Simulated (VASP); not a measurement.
# Ga2SbAs (P3m1) in VASP: notebook, part 2 of 2

VASP 6.6.1. The steps go on from the part before.

## Step 3: Relaxation of cell and atoms, PBE

Contents of INCAR:

```
SYSTEM = Ga2SbAs
  PREC = Accurate
  ENCUT = 500
  EDIFF = 1E-7
  ISMEAR = 0
  SIGMA = 0.1
  LREAL = .False.
  LASPH = .True.
  NELM = 120
  ALGO = Normal
  ISIF = 3
  LWAVE = .False.
  LCHARG = .False.
  GGA = PE
  IBRION = 2
  NSW = 100
  EDIFFG = -0.005
  GGA_COMPAT = .False.
  NELMIN = 4
```

Contents of KPOINTS:

```
Automatic mesh
0
Gamma
  12 12 6
  0 0 0
```

Contents of POSCAR:

```
Ga2SbAs
1.0
    4.2201833712      0.0000000000      0.0000000000
   -2.1100916856      3.6547860081      0.0000000000
    0.0000000000      0.0000000000      6.9667648194
Ga Sb As
2 1 1
Direct
    0.0000000000      0.0000000000      0.4857123259
    0.6666666667      0.3333333333      0.0164112963
    0.0000000000      0.0000000000      0.8733223239
    0.6666666667      0.3333333333      0.3743540539
```

Potentials or basis: VASP PAW PBE potentials, release 64 (Ga_d, Sb, As).

Started as:

```sh
> cat potpaw_PBE.64/Ga_d/POTCAR potpaw_PBE.64/Sb/POTCAR potpaw_PBE.64/As/POTCAR > POTCAR
> mpirun -np 1 vasp_std > vasp.out
```

OUTCAR:

```text
SYSTEM = Ga2SbAs
   PREC = Accurate
   ENCUT = 500
   EDIFF = 1E-7
   ISMEAR = 0
   LREAL = .False.
   LASPH = .True.
   NELM = 120
   ISIF = 3
   GGA = PE
   IBRION = 2
   NSW = 100
   EDIFFG = -0.005
   NELMIN = 4

 ion  position               nearest neighbor table
   1  0.000  0.000  0.486-   4 2.56   4 2.56   4 2.56   3 2.70
   2  0.667  0.333  0.016-   4 2.49   3 2.63   3 2.63   3 2.63
   3  0.000  0.000  0.873-   2 2.63   2 2.63   2 2.63   1 2.70
   4  0.667  0.333  0.374-   2 2.49   1 2.56   1 2.56   1 2.56

  LATTYP: Found a hexagonal cell.
 ALAT       =     4.2201833712
 C/A-ratio  =     1.6508204044

  Lattice vectors:

 A1 = (   4.2201833712,   0.0000000000,   0.0000000000)
 A2 = (  -2.1100916856,   3.6547860081,   0.0000000000)
 A3 = (   0.0000000000,   0.0000000000,   6.9667648194)

Analysis of symmetry for initial positions (statically):
=====================================================================
 Subroutine PRICEL returns:
 Original cell was already a primitive cell.

 Routine SETGRP: Setting up the symmetry group for a
 hexagonal supercell.

 Subroutine GETGRP returns: Found  6 space group operations
 (whereof  6 operations were pure point group operations)
 out of a pool of 24 trial point group operations.

The static configuration has the point symmetry C_3v.

Analysis of symmetry for dynamics (positions and initial velocities):
=====================================================================
 Subroutine PRICEL returns:
 Original cell was already a primitive cell.

 Routine SETGRP: Setting up the symmetry group for a
 hexagonal supercell.

 Subroutine GETGRP returns: Found  6 space group operations
 (whereof  6 operations were pure point group operations)
 out of a pool of 24 trial point group operations.

The dynamic configuration has the point symmetry C_3v.

 Subroutine INISYM returns: Found  6 space group operations
 (whereof  6 operations are pure point group operations),
[... 127 lines left out ...]
   AEXX    =    0.0000 exact exchange contribution
   IVDW    =     0    specifies the selected vdW correction
   LEPSILON=     F    determine dielectric tensor
   LRPA    =     F    only Hartree local field effects (RPA)
 conjugate gradient relaxation of ions
 non-spin polarized calculation
 Gauss-broadening in eV      SIGMA  =   0.10
  energy-cutoff  :      500.00
  volume of cell :      107.45
 maximum number of plane-waves:      2758
 NGX is ok and might be reduce to    32
   NGX = 15   NGY = 15   NGZ = 25

--------------------------------------- Ionic step        1  -------------------------------------------

 number of electron      36.0000000 magnetization

 Free energy of the ion-electron system (eV)
  ---------------------------------------------------
  ext. energy  EPLUGINS =         0.00000000
  ---------------------------------------------------
  free energy    TOTEN  =       -15.46044680 eV

  energy without entropy =      -15.45955100  energy(sigma->0) =      -15.45999890

------------------------ aborting loop because EDIFF is reached ----------------------------------------

  FORCE on cell =-STRESS in cart. coord.  units (eV):
  Direction    XX          YY          ZZ          XY          YZ          ZX
  --------------------------------------------------------------------------------------
  -------------------------------------------------------------------------------------
  Total        0.0139605      0.0139605      0.0503645      0.0000000     -0.0000000      0.0000000
  in kB        0.2081545      0.2081545      0.7509496      0.0000000     -0.0000000      0.0000000
  external PRESSURE =       0.3890862 kB  Pullay stress =       0.0000000 kB
[... 177 lines left out ...]
--------------------------------------- Ionic step        6  -------------------------------------------

 number of electron      36.0000001 magnetization

 Free energy of the ion-electron system (eV)
  ---------------------------------------------------
  ext. energy  EPLUGINS =         0.00000000
  ---------------------------------------------------
  free energy    TOTEN  =       -15.46103943 eV

  energy without entropy =      -15.46024861  energy(sigma->0) =      -15.46064402

 E-fermi :   4.2315     XC(G=0):  -9.0971

 val. band max:        4.1860469675   @ k =   0.0000   0.0000   0.1667
 cond. band min:       4.2766790791   @ k =   0.0000   0.0000   0.0000
 fundamental gap:      0.0906321116
 Fermi energy:         4.2315052947

 k-point     1 :       0.0000    0.0000    0.0000
  band No.  band energies     occupation
      1     -11.0409      2.00000
      2     -11.0102      2.00000
      3     -11.0102      2.00000
      4     -10.9694      2.00000
      5     -10.9694      2.00000
      6     -10.7689      2.00000
[... 589 lines left out ...]
     21       7.1241      0.00000
     22       7.7627      0.00000

 [... further k-points ...]

------------------------ aborting loop because EDIFF is reached ----------------------------------------

  FORCE on cell =-STRESS in cart. coord.  units (eV):
  Direction    XX          YY          ZZ          XY          YZ          ZX
  --------------------------------------------------------------------------------------
  -------------------------------------------------------------------------------------
  Total       -0.0046832     -0.0046832     -0.0024000      0.0000000     -0.0000000      0.0000000
  in kB       -0.0697545     -0.0697545     -0.0357478      0.0000000     -0.0000000      0.0000000
  external PRESSURE =      -0.0584190 kB  Pullay stress =       0.0000000 kB
[... 19 lines left out ...]
  FREE ENERGIE OF THE ION-ELECTRON SYSTEM (eV)
  ---------------------------------------------------
  free  energy   TOTEN  =       -15.4610394272 eV

  energy  without entropy=      -15.4602486084  energy(sigma->0) =      -15.46064402

 reached required accuracy - stopping structural energy minimisation
```

OSZICAR:

```text
N       E                     dE             d eps       ncg     rms          rms(c)
DAV:   1     0.227329807813E+03    0.22733E+03   -0.16470E+04  4400   0.206E+03
DAV:   2     0.895671695957E+01   -0.21837E+03   -0.21453E+03  4828   0.446E+02
DAV:   3    -0.149423639805E+02   -0.23899E+02   -0.23549E+02  5246   0.122E+02
DAV:   4    -0.156519794997E+02   -0.70962E+00   -0.70783E+00  5326   0.231E+01
[... 44 lines left out ...]
       N       E                     dE             d eps       ncg     rms          rms(c)
DAV:   1    -0.154610398958E+02   -0.35799E-05   -0.10422E-04  4520   0.747E-02    0.623E-03
DAV:   2    -0.154610397344E+02    0.16148E-06   -0.90016E-06  5568   0.314E-02    0.301E-03
DAV:   3    -0.154610394789E+02    0.25547E-06   -0.64877E-07  4988   0.802E-03    0.105E-03
DAV:   4    -0.154610394272E+02    0.51665E-07   -0.10691E-07  2968   0.350E-03
   6 F= -.15461039E+02 E0= -.15460644E+02  d E =-.310883E-05
```

Wall time 15 min (1 thread of Oxide Virtual Turin-like, shared host); peak memory 0.36 GiB.

What came out:

- Free energy: -15.4610 eV
- Relaxed volume: 26.89 Å³/atom
- Relaxed cell: a = 4.223 Å, b = 4.223 Å, c = 6.966 Å, α = 90.00°, β = 90.00°, γ = 120.00°
- Space group after relaxing (to 0.1 Å): P3m1 (No. 156)
- Energy gained by relaxing: 0.1 meV/atom
- Ionic steps: 6
- Pressure after relaxing: 0.0 GPa
- Band gap on the k mesh: zero (bands 18 and 19 overlap by 0.09 eV)

Forces in eV/Å, atoms in the order of the input:
```
Ga   0.000  0.000  0.001
Ga   0.000  0.000  0.000
Sb   0.000  0.000  0.002
As   0.000  0.000 -0.003
```

Step by step:
| step | energy change (eV) | largest force (eV/Å) | pressure (GPa) | volume (Å³) |
| --- | --- | --- | --- | --- |
| 1 | 0.0000 | 0.0937 | 0.04 | 107.45 |
| 2 | -0.0004 | 0.0361 | -0.01 | 107.56 |
| 3 | -0.0005 | 0.0295 | -0.03 | 107.61 |
| 4 | -0.0006 | 0.0067 | 0.01 | 107.56 |
| 5 | -0.0006 | 0.0065 | 0.00 | 107.56 |
| 6 | -0.0006 | 0.0028 | -0.01 | 107.57 |

Final structure:
```yaml
crystal:
  lattice:
    - [4.22262, 0.00000, 0.00000]
    - [-2.11131, 3.65689, 0.00000]
    - [0.00000, 0.00000, 6.96603]
  atoms:
    - { symbol: Ga, position: [0.00000, 0.00000, 0.48652] }
    - { symbol: Ga, position: [0.66667, 0.33333, 0.01515] }
    - { symbol: Sb, position: [0.00000, 0.00000, 0.87373] }
    - { symbol: As, position: [0.66667, 0.33333, 0.37440] }
```

Levels at points of the mesh, in eV from the Fermi level:
```csv
k point,band 14,band 15,band 16,band 17,band 18,band 19,band 20,band 21,band 22
"(0.00, 0.00, 0.00)",-1.51,-1.51,-0.86,-0.40,0.05,0.05,0.72,2.82,2.82
"(0.50, 0.00, 0.00)",-5.78,-3.94,-2.75,-2.40,-1.22,0.82,1.72,3.36,3.90
"(0.00, 0.00, 0.50)",-4.19,-1.32,-1.32,-0.34,-0.34,0.13,1.51,3.53,3.53
"(0.50, 0.00, 0.50)",-6.49,-2.44,-2.42,-2.08,-1.76,0.62,0.93,2.33,2.57
```

Caveat: semilocal functionals underestimate gaps, and a narrow one can read as zero; spin-orbit coupling is left out, which moves the levels of the heavy elements.

The gap in the log of VASP goes by the Fermi energy; the results here count the filled bands.